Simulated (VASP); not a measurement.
# AlNi3 in VASP: a series of runs

Runs on AlNi3. Level: PBE. Tasks: single point.

Program: VASP 6.6.1. These are calculated values, not measurements. Logs are shortened: lines on timing, memory, paths and dates and some standing lists are left out, and cuts for length are marked.

## Step 1: The cell of the first run

It takes space group Pm-3m (No. 221, cubic). The conventional cell has a = 3.330 Å, b = 3.330 Å, c = 3.330 Å, α = 90.00°, β = 90.00°, γ = 90.00°. Al (site symmetry m-3m) has 12 Ni at 2.35 Å within 3.1 Å. Ni (site symmetry 4/mmm) has 4 Al at 2.35 Å and 8 Ni at 2.35 Å within 3.1 Å.

## Step 2: Single point, PBE, collinear spin, ferromagnetic start

Input file INCAR:

```
PREC     = Accurate       # precision mode
ENCUT    = 520            # plane-wave cutoff, eV
EDIFF    = 1E-7           # SCF threshold, eV
ISMEAR   = 0              # smearing method
SIGMA    = 0.1            # smearing width, eV
LREAL    = False          # projectors in reciprocal space
LASPH    = True           # aspherical terms in the spheres
NELM     = 150            # most SCF steps
ALGO     = Fast           # electronic algorithm
ISIF     = 2              # what is computed and relaxed
LWAVE    = False          # write WAVECAR
LCHARG   = False          # write CHGCAR
ISPIN    = 2              # spin polarisation
MAGMOM   = 0 0.26 0.26 0.26 # initial moments
LORBIT   = 11             # projections on sites
LMAXMIX  = 4              # l up to which the mixer works
GGA      = PE             # functional
NBANDS   = 28             # bands
```

Input file KPOINTS:

```
regular mesh
0
Gamma
  12 12 12
```

Input file POSCAR:

```
AlNi3
1.0
    3.3297387651      0.0000000000      0.0000000000
    0.0000000000      3.3297387651      0.0000000000
    0.0000000000      0.0000000000      3.3297387651
Al Ni
1 3
Direct
    0.0000000000      0.0000000000      0.0000000000
    0.0000000000      0.5000000000      0.5000000000
    0.5000000000      0.0000000000      0.5000000000
    0.5000000000      0.5000000000      0.0000000000
```

Potentials or basis: VASP PAW PBE potentials, release 64 (Al, Ni).

Run with:

```bash
cat potpaw_PBE.64/Al/POTCAR potpaw_PBE.64/Ni/POTCAR > POTCAR
mpirun -np 1 vasp_std > vasp.out
```

OUTCAR:

```text
PREC = Accurate
   ENCUT = 520
   EDIFF = 1E-7
   ISMEAR = 0
   LREAL = False
   LASPH = True
   NELM = 150
   ISIF = 2
   ISPIN = 2
   LORBIT = 11
   GGA = PE

 ion  position               nearest neighbor table
   1  0.000  0.000  0.000-   2 2.35   3 2.35   4 2.35   2 2.35   3 2.35   2 2.35   4 2.35   2 2.35
                             3 2.35   4 2.35   3 2.35   4 2.35
   2  0.000  0.500  0.500-   1 2.35   3 2.35   4 2.35   1 2.35   4 2.35   1 2.35   3 2.35   1 2.35
                             3 2.35   4 2.35   4 2.35   3 2.35
   3  0.500  0.000  0.500-   1 2.35   2 2.35   4 2.35   1 2.35   4 2.35   2 2.35   4 2.35   4 2.35
                             1 2.35   2 2.35   1 2.35   2 2.35
   4  0.500  0.500  0.000-   1 2.35   2 2.35   3 2.35   2 2.35   3 2.35   1 2.35   3 2.35   3 2.35
                             1 2.35   2 2.35   2 2.35   1 2.35

  LATTYP: Found a simple cubic cell.
 ALAT       =     3.3297387651

  Lattice vectors:

 A1 = (   3.3297387651,   0.0000000000,   0.0000000000)
 A2 = (   0.0000000000,   3.3297387651,   0.0000000000)
 A3 = (   0.0000000000,   0.0000000000,   3.3297387651)

Analysis of symmetry for initial positions (statically):
=====================================================================
 Subroutine PRICEL returns:
 Original cell was already a primitive cell.

 Routine SETGRP: Setting up the symmetry group for a
 simple cubic supercell.

 Subroutine GETGRP returns: Found 48 space group operations
 (whereof 48 operations were pure point group operations)
 out of a pool of 48 trial point group operations.

The static configuration has the point symmetry O_h .

Analysis of symmetry for dynamics (positions and initial velocities):
=====================================================================
 Subroutine PRICEL returns:
 Original cell was already a primitive cell.

 Routine SETGRP: Setting up the symmetry group for a
 simple cubic supercell.

 Subroutine GETGRP returns: Found 48 space group operations
 (whereof 48 operations were pure point group operations)
 out of a pool of 48 trial point group operations.

The dynamic configuration has the point symmetry O_h .

Analysis of structural, dynamic, and magnetic symmetry:
=====================================================================
 Subroutine PRICEL returns:
 Original cell was already a primitive cell.

 Routine SETGRP: Setting up the symmetry group for a
 simple cubic supercell.

[... 135 lines left out ...]
   AEXX    =    0.0000 exact exchange contribution
   IVDW    =     0    specifies the selected vdW correction
   LEPSILON=     F    determine dielectric tensor
   LRPA    =     F    only Hartree local field effects (RPA)
 spin polarized calculation
 RMM-DIIS sequential band-by-band and
 Gauss-broadening in eV      SIGMA  =   0.10
  energy-cutoff  :      520.00
  volume of cell :       36.92
 maximum number of plane-waves:      1021
 NGX is ok and might be reduce to    28

 number of electron      33.0000019 magnetization       0.4410842

 Free energy of the ion-electron system (eV)
  ---------------------------------------------------
  ext. energy  EPLUGINS =         0.00000000
  ---------------------------------------------------
  free energy    TOTEN  =       -20.60605086 eV

  energy without entropy =      -20.58739546  energy(sigma->0) =      -20.59672316

 E-fermi :  12.4981     XC(G=0): -13.8022

 val. band max:       12.4952661172   @ k =   0.1667   0.0833   0.0833
 cond. band min:      12.5000532664   @ k =   0.3333   0.2500   0.1667
 fundamental gap:      0.0047871492
 Fermi energy:        12.4980551522

 spin component 1

 k-point     1 :       0.0000    0.0000    0.0000
  band No.  band energies     occupation
      1       1.0896      1.00000
      2       6.8948      1.00000
      3       7.7426      1.00000
      4       7.7426      1.00000
      5       8.2235      1.00000
      6       8.2235      1.00000
[... 733 lines left out ...]
     27      27.5592      0.00000
     28      28.2583      0.00000

 [... further k-points ...]

 spin component 2

 k-point     1 :       0.0000    0.0000    0.0000
  band No.  band energies     occupation
      1       1.0741      1.00000
      2       6.9403      1.00000
      3       7.8340      1.00000
      4       7.8340      1.00000
      5       8.3960      1.00000
      6       8.3960      1.00000
[... 733 lines left out ...]
     27      27.5434      0.00000
     28      28.2727      0.00000

 [... further k-points ...]

------------------------ aborting loop because EDIFF is reached ----------------------------------------

  FORCE on cell =-STRESS in cart. coord.  units (eV):
  Direction    XX          YY          ZZ          XY          YZ          ZX
  --------------------------------------------------------------------------------------
  -------------------------------------------------------------------------------------
  Total       13.7238425     13.7238425     13.7238425      0.0000000      0.0000000      0.0000000
  in kB      595.6015517    595.6015517    595.6015517      0.0000000      0.0000000      0.0000000
  external PRESSURE =     595.6015517 kB  Pullay stress =       0.0000000 kB

 VOLUME and BASIS-vectors are now :
 -----------------------------------------------------------------------------
  energy-cutoff  :      520.00
  volume of cell :       36.92
      direct lattice vectors                 reciprocal lattice vectors
     3.329738765  0.000000000  0.000000000     0.300323860  0.000000000  0.000000000
     0.000000000  3.329738765  0.000000000     0.000000000  0.300323860  0.000000000
     0.000000000  0.000000000  3.329738765     0.000000000  0.000000000  0.300323860

 POSITION                                       TOTAL-FORCE (eV/Angst)
 -----------------------------------------------------------------------------------
      0.00000      0.00000      0.00000         0.000000      0.000000      0.000000
      0.00000      1.66487      1.66487         0.000000      0.000000      0.000000
      1.66487      0.00000      1.66487         0.000000      0.000000      0.000000
      1.66487      1.66487      0.00000         0.000000      0.000000      0.000000
 -----------------------------------------------------------------------------------
    total drift:                                0.000000      0.000000      0.000000

  FREE ENERGIE OF THE ION-ELECTRON SYSTEM (eV)
  ---------------------------------------------------
  free  energy   TOTEN  =       -20.6060508587 eV

  energy  without entropy=      -20.5873954617  energy(sigma->0) =      -20.59672316

 total charge

# of ion       s       p       d       tot
------------------------------------------
    1        0.440   0.490   0.000   0.930
    2        0.593   0.727   8.508   9.829
    3        0.593   0.727   8.508   9.829
    4        0.593   0.727   8.508   9.829
--------------------------------------------------
tot          2.220   2.671  25.525  30.416

 magnetization (x)

# of ion       s       p       d       tot
------------------------------------------
    1       -0.001  -0.005   0.000  -0.006
    2       -0.002  -0.007   0.161   0.152
    3       -0.002  -0.007   0.161   0.152
    4       -0.002  -0.007   0.161   0.152
--------------------------------------------------
tot         -0.007  -0.026   0.483   0.451
```

stdout:

```text
POSCAR found type information on POSCAR AlNi
 POSCAR found :  2 types and       4 ions
 scaLAPACK will be used
 LDA part: xc-table for (Slater+PW92), standard interpolation
 POSCAR, INCAR and KPOINTS ok, starting setup
 FFT: planning ... GRIDC
 FFT: planning ... GRID_SOFT
 FFT: planning ... GRID
 WAVECAR not read
 entering main loop
WARNING in EDDRMM: call to ZHEGV failed, returncode =   8  4     27
WARNING in EDDRMM: call to ZHEGV failed, returncode =   8  4     27
WARNING in EDDRMM: call to ZHEGV failed, returncode =   8  4     27
WARNING in EDDRMM: call to ZHEGV failed, returncode =   8  4     27
WARNING in EDDRMM: call to ZHEGV failed, returncode =   6  3     26
 num prob  num prob  num prob  num prob  num prob  num prob  num prob  num prob  num prob  num prob  num prob  num prob WARNING in EDDRMM: call to ZHEGV failed, returncode =   8  4     27
 num prob  num prob WARNING in EDDRMM: call to ZHEGV failed, returncode =   8  4     27
 num prob  num prob  num prob  num prob  num prob  num prob  num prob RMM:  27    -0.206060508587E+02    0.19197E-07   -0.65967E-08  5556   0.223E-03
```

Run time: 3 min. Hardware: 1 thread of Intel Xeon 6975P-C (Granite Rapids), shared host; peak memory 0.26 GiB.

What came out:

```yaml
Free_energy: -20.6061 eV
Pressure: 59.6 GPa
Net_moment: 0.44 μB per cell
Site_moments: Al -0.01; Ni +0.15 μB
Valence_electrons_inside_the_program's_atomic_spheres: Al 0.93; Ni 9.83
```

Caveat: the cell stands under pressure.

## Step 3: Single point, PBE, collinear spin, ferromagnetic start

This run uses another cell than the first one, of 10.02 Å³/atom.

Input file INCAR:

```
SYSTEM = AlNi3
  PREC = Accurate
  ENCUT = 520
  EDIFF = 1E-6
  ISMEAR = 0
  SIGMA = 0.1
  LREAL = .False.
  LASPH = .True.
  NELM = 150
  ALGO = Fast
  ISIF = 2
  LWAVE = .False.
  LCHARG = .False.
  ISPIN = 2
  MAGMOM = 0 0.29 0.29 0.29
  LORBIT = 11
  LMAXMIX = 4
  GGA = PE
  NBANDS = 28
```

Input file KPOINTS:

```
Automatic mesh
0
Gamma
  12 12 12
  0 0 0
```

Input file POSCAR:

```
AlNi3
1.0
    3.4221201747      0.0000000000      0.0000000000
    0.0000000000      3.4221201747      0.0000000000
    0.0000000000      0.0000000000      3.4221201747
Al Ni
1 3
Direct
    0.0000000000      0.0000000000      0.0000000000
    0.0000000000      0.5000000000      0.5000000000
    0.5000000000      0.0000000000      0.5000000000
    0.5000000000      0.5000000000      0.0000000000
```

Potentials or basis: VASP PAW PBE potentials, release 64 (Al, Ni).

Run with:

```bash
cat potpaw_PBE.64/Al/POTCAR potpaw_PBE.64/Ni/POTCAR > POTCAR
mpirun -np 1 vasp_std > vasp.out
```

It took 1.8 min on 1 thread of Intel Xeon 6975P-C (Granite Rapids), shared host; peak memory 0.26 GiB.

It converged, with:

* Free energy: -21.4668 eV
* Pressure: 29.7 GPa
* Net moment: 0.62 μB per cell
* Site moments: Al -0.01; Ni +0.22 μB
* Valence electrons inside the program's atomic spheres: Al 0.87; Ni 9.63

Levels at points of the mesh, in eV from the Fermi level:
Spin up:
```csv
k point,band 14,band 15,band 16,band 17,band 18,band 19,band 20,band 21
"(0.00, 0.00, 0.00)",-0.01,-0.01,-0.01,0.90,0.90,0.90,7.23,7.23
"(0.50, 0.00, 0.00)",-1.34,-1.18,-0.54,-0.01,5.98,5.98,6.13,6.13
"(0.50, 0.50, 0.00)",-1.36,-1.09,-1.09,-0.66,1.05,1.05,8.75,8.75
"(0.50, 0.50, 0.50)",-1.21,-1.21,-0.36,-0.22,-0.22,-0.22,4.19,4.63
```
Spin down:
```csv
k point,band 13,band 14,band 15,band 16,band 17,band 18,band 19,band 20
"(0.00, 0.00, 0.00)",0.00,0.38,0.38,0.38,0.87,0.87,0.87,7.32
"(0.50, 0.00, 0.00)",-1.11,-1.11,-0.97,-0.38,0.38,6.03,6.03,6.18
"(0.50, 0.50, 0.00)",-1.35,-1.26,-0.92,-0.72,-0.54,1.30,1.30,8.79
"(0.50, 0.50, 0.50)",-1.37,-1.05,-1.05,-0.38,0.11,0.11,0.11,4.27
```

Caveat: the cell stands under pressure.

## Step 4: Single point, PBE, collinear spin, ferromagnetic start

This run uses another cell than the first one, of 10.57 Å³/atom.

Input file INCAR:

```
SYSTEM = AlNi3
PREC = Accurate ; ENCUT = 520
EDIFF = 1E-7 ; ISMEAR = 0
SIGMA = 0.1 ; LREAL = .False.
LASPH = .True. ; NELM = 150
ALGO = Normal ; ISIF = 2
LWAVE = .False. ; LCHARG = .False.
ISPIN = 2 ; MAGMOM = 0 0.29 0.29 0.29
LORBIT = 11 ; LMAXMIX = 4
GGA = PE ; NBANDS = 28
```

Input file KPOINTS:

```
regular mesh
0
Gamma
  12 12 12
  0 0 0
```

Input file POSCAR:

```
AlNi3
1.0
    3.4842347176      0.0000000000      0.0000000000
    0.0000000000      3.4842347176      0.0000000000
    0.0000000000      0.0000000000      3.4842347176
Al Ni
1 3
Direct
    0.0000000000      0.0000000000      0.0000000000
    0.0000000000      0.5000000000      0.5000000000
    0.5000000000      0.0000000000      0.5000000000
    0.5000000000      0.5000000000      0.0000000000
```

Run with:

```bash
cat potpaw_PBE.64/Al/POTCAR potpaw_PBE.64/Ni/POTCAR > POTCAR
mpirun -np 1 vasp_std > vasp.out
```

It took 2.5 min on 1 thread of Intel Xeon 6975P-C (Granite Rapids), shared host; peak memory 0.27 GiB.

It converged, with:

```yaml
Free_energy: -21.7716 eV
Pressure: 14.9 GPa
Net_moment: 0.67 μB per cell
Site_moments: Al -0.01; Ni +0.24 μB
Valence_electrons_inside_the_program's_atomic_spheres: Al 0.84; Ni 9.51
```

Levels at points of the mesh, in eV from the Fermi level:
Spin up:
| k point | band 14 | band 15 | band 16 | band 17 | band 18 | band 19 | band 20 | band 21 |
| --- | --- | --- | --- | --- | --- | --- | --- | --- |
| (0.00, 0.00, 0.00) | -0.05 | -0.05 | -0.05 | 0.88 | 0.88 | 0.88 | 6.91 | 6.91 |
| (0.50, 0.00, 0.00) | -1.25 | -1.11 | -0.53 | -0.05 | 5.79 | 5.79 | 5.83 | 5.83 |
| (0.50, 0.50, 0.00) | -1.28 | -1.04 | -1.03 | -0.62 | 0.94 | 0.94 | 8.47 | 8.47 |
| (0.50, 0.50, 0.50) | -1.14 | -1.14 | -0.27 | -0.24 | -0.24 | -0.24 | 3.80 | 4.34 |
Spin down:
| k point | band 13 | band 14 | band 15 | band 16 | band 17 | band 18 | band 19 | band 20 |
| --- | --- | --- | --- | --- | --- | --- | --- | --- |
| (0.00, 0.00, 0.00) | 0.01 | 0.37 | 0.37 | 0.37 | 0.85 | 0.85 | 0.85 | 7.00 |
| (0.50, 0.00, 0.00) | -1.01 | -1.01 | -0.90 | -0.35 | 0.37 | 5.84 | 5.84 | 5.88 |
| (0.50, 0.50, 0.00) | -1.24 | -1.17 | -0.85 | -0.65 | -0.49 | 1.21 | 1.21 | 8.52 |
| (0.50, 0.50, 0.50) | -1.26 | -0.97 | -0.97 | -0.29 | 0.11 | 0.11 | 0.11 | 3.89 |

Caveat: the cell stands under pressure.

(Part 1 of 2 ends here.)
